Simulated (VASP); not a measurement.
Set up this calculation in VASP 6.6.1, as the native input.

- Task: single point
- Functional: PBEsol
- Potentials or basis: VASP PAW PBE potentials, release 64 (Si, Ge_d)
- Cutoff: 520 eV
- k mesh: 12 × 12 × 6
- Occupations: gaussian, width 0.03 eV
- Spin: no spin polarisation
- Dipole correction: no
- Further INCAR settings: ALGO = Normal; EDIFF = 1e-06; NBANDS = 26

The structure of SiGe lies in POSCAR:

```
SiGe
1.0
    3.8654920470      0.0000000000      0.0000000000
   -1.9327460235      3.3476143109      0.0000000000
    0.0000000000      0.0000000000      6.3853843130
Si Ge
2 2
Direct
    0.6666666667      0.3333333333      0.8745463082
    0.3333333333      0.6666666667      0.3745463082
    0.6666666667      0.3333333333      0.5082128633
    0.3333333333      0.6666666667      0.0082128633
```

This cell differs from its parent crystal: atoms shifted along a free coordinate.

These files were run (other wordings do the same):

INCAR

```
PREC = Accurate
ENCUT = 520
EDIFF = 1E-6
ISMEAR = 0
SIGMA = 0.03
LREAL = F
LASPH = T
NELM = 100
ALGO = Normal
ISIF = 2
LWAVE = F
LCHARG = F
GGA = PS
NBANDS = 26
```

KPOINTS

```
Automatic mesh
0
Gamma
  12 12 6
```

Potentials or basis: VASP PAW PBE potentials, release 64 (Si, Ge_d).

Run with:

```console
$ cat potpaw_PBE.64/Si/POTCAR potpaw_PBE.64/Ge_d/POTCAR > POTCAR
$ mpirun -np 1 vasp_std > vasp.out
```

Results of the run:

```yaml
Pressure: 2.3 GPa
Largest_force: 0.668 eV/Å
Band_gap_on_the_k_mesh: 0.20 eV (least direct gap 0.44 eV)
```

Caveat: the cell differs from its parent crystal (atoms shifted along a free coordinate); semilocal functionals underestimate gaps, and a narrow one can read as zero; the PAW data sets were made with another functional, which shifts forces and pressure a little.

Run time: 2.3 min on 1 thread of Intel(R) Xeon(R) Platinum 8259CL CPU @ 2.50GHz (Skylake/Cascade Lake), with other jobs on the host, peak memory 0.28 GiB.
